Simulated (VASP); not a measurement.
Set up this calculation in VASP 6.6.1, as the native input.

```yaml
Task: single point
Functional: LDA
Potentials_or_basis: VASP PAW LDA potentials, release 64 (Pt)
Cutoff: 520 eV
k_mesh: 12 × 9 × 1
Occupations: fermi-dirac, width 0.08 eV
Spin: no spin polarisation
Dipole_correction: yes
Further_INCAR_settings: ALGO = Normal; EDIFF = 1e-06; NBANDS = 33
```

The structure of Pt lies in POSCAR:

```
Pt
1.0
    2.7538682155      0.0000000000      0.0000000000
    0.0000000000      3.8945577794      0.0000000000
    0.0000000000      0.0000000000     21.5077000000
Pt
5
Direct
    0.0000000000      0.0000000000      0.3719589629
    0.5000000000      0.5000000000      0.4359794813
    0.0000000000      0.0000000000      0.5000000000
    0.5000000000      0.5000000000      0.5640205187
    0.0000000000      0.0000000000      0.6280410371
```

These files were run (other wordings do the same):

INCAR

```
SYSTEM = Pt
ALGO = Normal
DIPOL = 0.5 0.5 0.500
EDIFF = 1E-6
ENCUT = 520
IDIPOL = 3
ISIF = 2
ISMEAR = -1
LASPH = .TRUE.
LCHARG = .TRUE.
LDIPOL = .TRUE.
LELF = .TRUE.
LREAL = .FALSE.
LVACPOTAV = .TRUE.
LVHAR = .TRUE.
LWAVE = .FALSE.
NBANDS = 33
NELM = 80
PREC = Accurate
SIGMA = 0.08
```

KPOINTS

```
k-points
0
G
  12 9 1
  0 0 0
```

Potentials or basis: VASP PAW LDA potentials, release 64 (Pt).

Run with:

```console
$ cat potpaw_LDA.64/Pt/POTCAR > POTCAR
$ mpirun -np 1 vasp_std > vasp.out
```

It gave:

```yaml
Largest_force: 1.148 eV/Å
Band_gap_on_the_k_mesh: zero (bands 25 and 26 overlap by 0.68 eV)
```

Caveat: spin-orbit coupling is left out, which moves the levels of the heavy elements.

Wall time 6.3 min on 1 thread of Intel Xeon 8259CL (shared host), peak memory 0.37 GiB.
